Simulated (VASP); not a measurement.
Input of a VASP 6.6.1 run:

INCAR

```
SYSTEM = ScIn3N2
  PREC = Accurate
  ENCUT = 520
  EDIFF = 1E-6
  ISMEAR = 0
  SIGMA = 0.1
  LREAL = .FALSE.
  LASPH = .TRUE.
  NELM = 150
  ALGO = Normal
  ISIF = 2
  LWAVE = .FALSE.
  LCHARG = .FALSE.
  ISPIN = 2
  MAGMOM = 0 0 0 0 1 1
  LORBIT = 11
  LMAXMIX = 4
  GGA = PE
  NBANDS = 43
```

KPOINTS

```
regular mesh
0
G
  4 4 2
  0 0 0
```

Contents of POSCAR:

```
ScIn3N2
1.0
    2.3938443800     -3.0260744300      0.0000000000
    2.3938443800      3.0260744300      0.0000000000
    0.0000000000      0.0000000000      7.9917490500
Sc In N
1 3 2
Direct
    0.5000000000      0.5000000000      0.5000000000
    0.0000000000      0.0000000000      0.2544883100
    0.0000000000      0.0000000000      0.7455116900
    0.0000000000      0.0000000000      0.5000000000
    0.5000000000      0.5000000000      0.0000000000
    0.0000000000      0.0000000000      0.0000000000
```

Potentials or basis: VASP PAW PBE potentials, release 64 (Sc_sv, In_d, N).

The run is started by

```sh
$ cat potpaw_PBE.64/Sc_sv/POTCAR potpaw_PBE.64/In_d/POTCAR potpaw_PBE.64/N/POTCAR > POTCAR
$ mpirun -np 1 vasp_std > vasp.out
```

Predict the largest force.

22.660 eV/Å.

What does it give for the site moments?

Sc -0.13; In -0.01; N +1.10, -0.16 μB.

What does it give for the pressure?

47.6 GPa.

Estimate the net moment.

1.07 μB per cell.

Forces on the atoms (eV/Å):
```
Sc    0.000   0.000   0.000
In    0.000   0.000 -22.660
In    0.000   0.000  22.660
In    0.000   0.000   0.000
N     0.000   0.000   0.000
N     0.000   0.000   0.000
```

Caveat: the k points lie up to 0.42 Å⁻¹ apart; atoms lie so close that the PAW spheres overlap strongly, which falsifies energies and pressures; forces of over 1 eV/Å act on the atoms, so gaps and moduli don't describe the material at rest.

The PBE single point behind this (6 atoms in its input) needed 2.6 min on one MPI rank of Intel Xeon Platinum 8488C (Sapphire Rapids). The host was shared, so the time is rough.
